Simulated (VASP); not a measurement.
# P: single point with PBE+D4

System: P, a slab with vacuum.

```xyz
20
Lattice="4.3740 0.0000 0.0000 0.0000 3.3130 0.0000 0.0000 0.0000 39.0758" Properties=species:S:1:pos:R:3 pbc="T T T"
P     4.0226    0.0000    8.2653
P     2.5384    1.6565    8.2653
P     1.8391    1.6565   10.4022
P     0.3479    0.0000   10.4022
P     4.0262    1.6565   13.3600
P     2.5348    0.0000   13.3600
P     1.8395    0.0000   15.5018
P     0.3475    1.6565   15.5018
P     4.0259    0.0000   18.4656
P     2.5351    1.6565   18.4656
P     1.8389    1.6565   20.6102
P     0.3481    0.0000   20.6102
P     4.0265    1.6565   23.5740
P     2.5345    0.0000   23.5740
P     1.8392    0.0000   25.7158
P     0.3478    1.6565   25.7158
P     4.0261    0.0000   28.6736
P     2.5349    1.6565   28.6736
P     1.8356    1.6565   30.8105
P     0.3514    0.0000   30.8105
```

| Quantity | Value |
| --- | --- |
| Program | VASP 6.6.1 |
| Task | single point |
| Functional | PBE |
| Dispersion | D4 |
| Potentials or basis | VASP PAW PBE potentials, release 64 (P) |
| Cutoff | 520 eV |
| k mesh | 8 × 10 × 1 |
| Occupations | gaussian, width 0.02 eV |
| Spin | no spin polarisation |

```
Largest force              : 0.065 eV/Å
Band gap on the k mesh     : zero (bands 50 and 51 overlap by 0.02 eV)
Dispersion energy per atom : -0.375 eV
```

Forces in eV/Å, atoms in the order of the input:
```
P   -0.037  0.000  0.037
P    0.037  0.000  0.037
P   -0.041  0.000 -0.048
P    0.041  0.000 -0.048
P   -0.044  0.000  0.043
P    0.044  0.000  0.043
P   -0.041  0.000 -0.046
P    0.041  0.000 -0.046
P   -0.045  0.000  0.047
P    0.045  0.000  0.047
P   -0.045  0.000 -0.047
P    0.045  0.000 -0.047
P   -0.041  0.000  0.046
P    0.041  0.000  0.046
P   -0.044  0.000 -0.043
P    0.044  0.000 -0.043
P   -0.041  0.000  0.048
P    0.041  0.000  0.048
P   -0.037  0.000 -0.037
P    0.037  0.000 -0.037
```

Levels at points of the mesh, in eV from the Fermi level:
| k point | band 48 | band 49 | band 50 | band 51 | band 52 | band 53 |
| --- | --- | --- | --- | --- | --- | --- |
| (0.00, 0.00, 0.00) | -0.63 | -0.14 | 0.01 | 0.19 | 0.39 | 0.62 |
| (0.50, 0.00, 0.00) | -1.35 | -1.34 | -1.34 | 1.33 | 1.33 | 1.36 |
| (0.00, 0.50, 0.00) | -2.52 | -2.38 | -2.38 | 0.49 | 0.49 | 0.59 |
| (0.50, 0.50, 0.00) | -2.06 | -2.00 | -2.00 | 1.64 | 1.64 | 1.72 |

It took 26 min on 1 thread of AMD EPYC 9R45 (Zen 5), with other jobs on the host, peak memory 0.96 GiB.

Caveat: there is no dipole correction, which matters where the two faces differ.
